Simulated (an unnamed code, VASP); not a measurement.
Two plane-wave programs on Na

INCAR

```
SYSTEM = Na
  PREC = Accurate
  ENCUT = 600
  EDIFF = 1E-6
  ISMEAR = 0
  SIGMA = 0.1
  LREAL = .False.
  LASPH = .True.
  NELM = 80
  ALGO = Fast
  ISIF = 3
  LWAVE = .False.
  LCHARG = .False.
  GGA = PE
  IBRION = 2
  NSW = 80
  EDIFFG = -0.01
```

File KPOINTS:

```
regular mesh
0
Gamma
  12 12 12
  0 0 0
```

Contents of POSCAR:

```
Na
1.0
    2.2988121549     -3.3570391985     -0.1100352332
    2.2988121549      3.3570391985     -0.1100352332
   -2.1215481693      0.0000000000      3.4601408096
Na
1
Direct
    0.0000000000      0.0000000000      0.5000000000
```

Input for the unnamed code:

```yaml
crystal:
  lattice:
    - [2.2988121549, -3.3570391985, -0.1100352332]
    - [2.2988121549, 3.3570391985, -0.1100352332]
    - [-2.1215481693, 0.0, 3.4601408096]
  atoms:
    - { symbol: Na, position: [0.0, 0.0, 0.5] }
basis:
  ecutwfc: 420
kpoints:
  mp_grid: { grid: [12, 12, 12] }
hamiltonian:
  xc: pbe
scf:
  occupations: { method: gaussian, width: 0.1 }
output:
  forces: true
  stress: true
  eigenvalues: true
relax:
  adjacent_minimum: "off"
  f_tol: 0.01
  max_steps: 60
  cell: { stress_tol: 0.1 }
```

Alike in both runs: task relaxation of cell and atoms; functional PBE; k mesh 12 × 12 × 12; occupations gaussian, width 0.1 eV; no spin polarisation.

```csv
,VASP,unnamed code
version,VASP 6.6.1,unnamed code
potentials or method,"VASP PAW PBE potentials, release 64 (Na_pv), cutoff 600 eV","scalar-relativistic, plane waves, PAW"
valence electrons in the cell,7,9
```

|  | VASP | unnamed code | unnamed code less VASP |
| --- | --- | --- | --- |
| gap on the k mesh at the Fermi level, each at its own relaxed structure (eV) | none | none | - |
| relaxed volume (Å³/atom) | 37.15 | 36.69 | -0.464 |
| relaxed length of the cell vector where the two differ most in proportion (Å) | 3.658 | 3.639 | -0.0192 |

A gap of «none» marks a metal or a gap that the smearing closes. VASP's potentials hold 7 valence electrons a cell and the unnamed code's 9, so a difference there can come from the potentials and not from the codes.

Noted on VASP's run: the volume moved by over 15 %.
